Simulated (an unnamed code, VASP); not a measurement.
**InP in VASP and in the unnamed code**

INCAR

```
  ALGO = Normal
  DIPOL = 0.5 0.5 0.500
  EDIFF = 1E-6
  ENCUT = 400
  GGA = PE
  GGA_COMPAT = False
  IDIPOL = 3
  ISIF = 2
  ISMEAR = 0
  LASPH = True
  LCHARG = False
  LDIPOL = True
  LREAL = False
  LWAVE = False
  NBANDS = 16
  NELM = 120
  NELMDL = -8
  PREC = Accurate
  SIGMA = 0.02
```

KPOINTS

```
k-points
0
Gamma
  9 9 1
```

The input POSCAR:

```
InP
1.0
    4.4340000000      0.0000000000      0.0000000000
   -2.2170000000      3.8399566404      0.0000000000
    0.0000000000      0.0000000000     28.0000000000
In P
1 1
Direct
    0.3333333333      0.6666666667      0.5153035714
    0.6666666667      0.3333333333      0.4846964286
```

Input for the unnamed code:

```yaml
crystal:
  lattice:
    - [4.434, 0.0, 0.0]
    - [-2.217, 3.8399566404, 0.0]
    - [0.0, 0.0, 28.0]
  atoms:
    - { symbol: In, position: [0.3333333333, 0.6666666667, 0.5153035714] }
    - { symbol: P, position: [0.6666666667, 0.3333333333, 0.4846964286] }
  periodic: [true, true, false]
basis:
  ecutwfc: 420
kpoints:
  mp_grid: { grid: [9, 9, 1] }
hamiltonian:
  xc: pbe
  pseudopotentials: { kind: paw, paw: { folder: soft_1 } }
scf:
  occupations: { method: gaussian, width: 0.02 }
output:
  forces: true
  stress: true
  eigenvalues: true
  write_density: true
  write_potential: true
  elf: true
  volumetric_format: npy
```

Alike in both runs: task single point; functional PBE; k mesh 9 × 9 × 1; occupations gaussian, width 0.02 eV; no spin polarisation.

|  | VASP | unnamed code |
| --- | --- | --- |
| version | VASP 6.6.1 | unnamed code |
| potentials or method | VASP PAW PBE potentials, release 64 (In_d, P) | scalar-relativistic, plane waves, PAW |
| plane-wave cutoff (eV) | 400 | 420 |
| valence electrons in the cell | 18 | 18 |

```csv
,VASP,unnamed code,unnamed code less VASP
gap on the k mesh at the Fermi level (eV),0.98,0.97,-0.004
least direct gap on the mesh (eV),0.98,0.97,-0.004
rms of the force components (eV/Å),0.654,0.651,-0.0033
```

Atom by atom the forces differ by 0.003 eV/Å (rms over components). The functional is the same, so the differences come from potentials, cutoffs and numerics.

Run times:

|  | VASP | unnamed code |
| --- | --- | --- |
| wall time | not given | 14 s |
| run on | 1 core | 1 thread |
| processor | Intel Xeon 8259CL | Arm Neoverse V1 |
| launch command | `mpirun -np 1 vasp_std > vasp.out` | `dft run input.yaml --threads 1 --pin off --max-ram 3072MiB --backend cpu --events-out ev --progress --plain --runs-dir out` |

Each run was timed once on a shared host, so it is rough. A time includes anything else that the run computed. The unnamed code was a development build.
